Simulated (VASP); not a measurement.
Crystal: Al3BSb2.

```xyz
6
Lattice="4.4964 0.0000 0.0000 -2.2482 3.8940 0.0000 0.0000 0.0000 7.2565" Properties=species:S:1:pos:R:3 pbc="T T T"
Al    2.2482    1.2980    3.3197
Al    2.2482    1.2980    0.5210
Al    0.0000    0.0000    6.7647
B     0.0000    0.0000    3.9174
Sb    0.0000    2.5960    5.2113
Sb    0.0000    2.5960    2.0355
```

The cell was built from a structure type or drawn by symmetry, and may not be a known phase.

| Quantity | Value |
| --- | --- |
| Program | VASP 6.6.1 |
| Task | relaxation of cell and atoms |
| Functional | PBE |
| Potentials or basis | VASP PAW PBE potentials, release 64 (Al, B, Sb) |
| Cutoff | 500 eV |
| k mesh | 4 × 4 × 3 |
| Occupations | gaussian, width 0.2 eV |
| Spin | no spin polarisation |

At the start: pressure -3.8 GPa; volume 21.18 Å³/atom.

Problem. Where does the relaxation end?

Solution. Over 36 steps the energy falls by 223.3 meV/atom and the volume is 20.17 Å³/atom (-4.8 %); space group P3m1 (No. 156, to 0.1 Å) before and after.

Step by step:
| step | energy change (eV) | largest force (eV/Å) | pressure (GPa) | volume (Å³) |
| --- | --- | --- | --- | --- |
| 1 | 0.0000 | 0.7690 | -3.85 | 127.05 |
| 2 | -0.3291 | 0.9365 | 0.13 | 117.86 |
| 3 | -0.3890 | 0.9448 | 2.95 | 113.26 |
| 4 | -0.6147 | 0.4664 | 2.14 | 113.93 |
| 5 | -0.7724 | 1.0909 | 2.99 | 114.56 |
| 6 | -0.9119 | 0.9245 | -2.17 | 124.13 |
| 7 | -0.9120 | 0.9229 | -2.25 | 124.34 |
| 8 | -1.0666 | 0.7429 | -2.44 | 125.30 |
| 9 | -1.0363 | 0.7891 | -1.70 | 127.40 |
| 10 | -1.1688 | 0.3297 | -2.43 | 126.36 |
| 11 | -1.2247 | 0.4890 | 1.08 | 119.39 |
| 12 | -1.2265 | 0.4662 | 0.51 | 120.39 |
| 13 | -1.2589 | 0.3676 | 0.49 | 119.92 |
| 14 | -1.2931 | 0.2080 | 0.97 | 118.48 |
| 15 | -1.2949 | 0.1878 | 0.81 | 118.76 |
| 16 | -1.3037 | 0.1815 | -0.80 | 121.66 |
| 17 | -1.3050 | 0.1825 | -0.39 | 120.88 |
| 18 | -1.3110 | 0.1167 | -0.11 | 120.46 |
| 19 | -1.3118 | 0.0841 | 0.03 | 120.27 |
| 20 | -1.3148 | 0.0892 | 0.14 | 120.23 |
| 21 | -1.3222 | 0.1875 | 0.51 | 120.12 |
| 22 | -1.3147 | 0.4403 | 1.05 | 119.86 |
| 23 | -1.3246 | 0.2563 | 0.67 | 120.07 |
| 24 | -1.3250 | 0.3355 | 0.82 | 119.99 |
| 25 | -1.3253 | 0.3020 | 0.76 | 120.02 |
| 26 | -1.3261 | 0.3052 | 0.72 | 120.11 |
| 27 | -1.3278 | 0.3142 | 0.59 | 120.37 |
| 28 | -1.3284 | 0.3289 | 0.33 | 120.89 |
| 29 | -1.3287 | 0.3239 | 0.43 | 120.69 |
| 30 | -1.3299 | 0.3076 | 0.35 | 120.82 |
| 31 | -1.3330 | 0.2582 | 0.11 | 121.18 |
| 32 | -1.3360 | 0.1576 | -0.36 | 121.91 |
| 33 | -1.3360 | 0.1392 | -0.44 | 122.05 |
| 34 | -1.3375 | 0.1138 | -0.32 | 121.80 |
| 35 | -1.3396 | 0.0813 | 0.00 | 121.15 |
| 36 | -1.3397 | 0.0792 | 0.08 | 121.00 |

Final structure:
```
CELL_PARAMETERS angstrom
3.96639 0.00000 0.00000
-1.98320 3.43500 0.00000
0.00000 0.00000 8.88083
ATOMIC_POSITIONS crystal
Al 0.66667 0.33333 0.46437
Al 0.66667 0.33333 0.07636
Al 0.00000 0.00000 0.89578
B 0.00000 0.00000 0.60682
Sb 0.33333 0.66667 0.69899
Sb 0.33333 0.66667 0.25768
```

Caveat: the k points lie up to 0.46 Å⁻¹ apart in the final cell, too coarse for converged energies and pressures of a metal; a cell axis changed by over 15 % at a fixed basis, so the end point is rough; the relaxation stopped at a loose force limit of 0.08 eV/Å, so its end isn't a converged minimum.

Time and hardware: the PBE cell relaxation behind this (6 atoms in its input) took 6.1 min on one MPI rank of AMD EPYC 9R45 (Zen 5). Command: `mpirun -np 1 vasp_std > vasp.out`. The host was shared with other jobs.
